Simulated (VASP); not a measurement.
In16CO24 (a cell with a defect): single point with PBE

In16CO24 (a cell with a defect):

```xyz
41
Lattice="-5.1443 5.1443 5.1443 5.1443 -5.1443 5.1443 5.1443 5.1443 -5.1443" Properties=species:S:1:pos:R:3 pbc="T T T"
In    5.1844    2.5183    0.2771
In    0.0337    2.6242    4.8072
In    2.5845   -2.5043    2.5831
In    2.5912    2.5864   -2.5327
In    0.3738    5.2139    2.5459
In    4.8310   -0.0663    2.3966
In    0.0944    7.9433    0.5382
In    5.0856   -2.5116    4.7381
In    2.5155    0.3125    5.2369
In    0.4324    0.0829    7.8309
In   -2.5207    2.6524    2.5001
In    2.1190    2.3355    2.2667
In    4.7415    5.1967   -2.5038
In    2.3870    5.0080   -0.2047
In   -2.4774    4.8424    5.0775
In    7.7343    0.3086   -0.0401
O     3.7769    1.5055    3.6846
O     1.6026    3.8886    3.9286
O     3.5465    6.4753   -1.1708
O     1.1354    1.6238    6.4031
O     3.5619    1.2790    1.0456
O    -1.0962    1.6533    1.1804
O     1.1612    1.0797    3.6572
O     3.9190    6.2882    3.5072
O    -1.1325    4.0796    3.4857
O    -1.1522    3.5614    6.3109
O     6.3129   -1.1022    3.4662
O     1.2634   -0.9621    1.6573
O     6.3036    1.6100   -1.2547
O     6.5211    3.6443    3.9408
O     3.5504   -1.1231    3.9914
O     3.5080    4.0387    6.4532
O     1.6041    6.4613    1.1336
O     6.3729    1.1545    1.5508
O     3.9384    3.6722   -0.9904
O     1.3892   -1.1824    6.2899
O     1.6023    1.3171   -1.0650
O    -1.1918    6.3486    1.5122
O     4.1145    3.4443    2.7283
O     1.1442    3.7194    1.0718
C     4.2417    2.7181    3.7848
```

```json
{"Program": "VASP 6.6.1", "Task": "single point", "Functional": "PBE", "Potentials or basis": "VASP PAW PBE potentials, release 64 (In_d, O, C)", "Cutoff": "520 eV", "k mesh": "1 × 1 × 1", "Occupations": "fermi-dirac, width 0.01 eV", "Spin": "no spin polarisation", "Dipole correction": "no", "Further INCAR settings": "LREAL = Auto; ALGO = Normal; EDIFF = 1e-06; NBANDS = 204"}
```

The pressure is 7.4 GPa and the largest force is 0.311 eV/Å. The band gap on the k mesh is 2.27 eV.

Forces in eV/Å, atoms in the order of the input:
```
In  -0.012  0.015  0.005
In  -0.001 -0.005 -0.002
In   0.008  0.006  0.004
In   0.005  0.000  0.006
In   0.006  0.000 -0.007
In  -0.017  0.008  0.010
In  -0.016  0.002 -0.043
In   0.015 -0.003 -0.005
In   0.020  0.012 -0.023
In  -0.027 -0.005 -0.019
In  -0.010 -0.002 -0.008
In  -0.014 -0.003 -0.011
In  -0.002 -0.005 -0.002
In   0.004  0.002  0.013
In   0.002  0.005  0.015
In   0.004  0.004 -0.005
O   -0.082 -0.266 -0.007
O    0.021 -0.006 -0.004
O    0.000  0.011  0.012
O   -0.013  0.009 -0.002
O    0.002  0.009  0.005
O    0.005 -0.004  0.005
O    0.005 -0.021  0.014
O   -0.007 -0.008 -0.006
O   -0.005 -0.003 -0.002
O   -0.008 -0.018 -0.003
O    0.002 -0.007  0.000
O    0.024  0.024  0.014
O    0.002  0.000 -0.009
O   -0.043 -0.029  0.002
O   -0.004  0.008  0.004
O   -0.009 -0.006 -0.015
O   -0.002  0.001  0.002
O    0.012  0.002  0.013
O    0.005 -0.006 -0.009
O   -0.002 -0.009  0.001
O    0.013  0.010  0.030
O    0.006 -0.002 -0.004
O   -0.009  0.164 -0.222
O   -0.013  0.015 -0.009
C    0.134  0.105  0.260
```

Stress tensor (GPa, compression positive):
```
8.04 1.12 0.79
1.12 7.00 0.78
0.79 0.78 7.20
```

Levels at points of the mesh, in eV from the valence-band top:
| k point | band 176 | band 177 | band 178 | band 179 | band 180 | band 181 |
| --- | --- | --- | --- | --- | --- | --- |
| (0.00, 0.00, 0.00) | -1.48 | -1.22 | 0.00 | 2.27 | 2.93 | 3.08 |

Run time: 4.5 min on 1 thread of Intel(R) Xeon(R) Platinum 8488C (Sapphire Rapids), with other jobs on the host, peak memory 0.67 GiB.

Caveat: the k points lie up to 0.86 Å⁻¹ apart; spin-orbit coupling is left out, which moves the levels of the heavy elements.
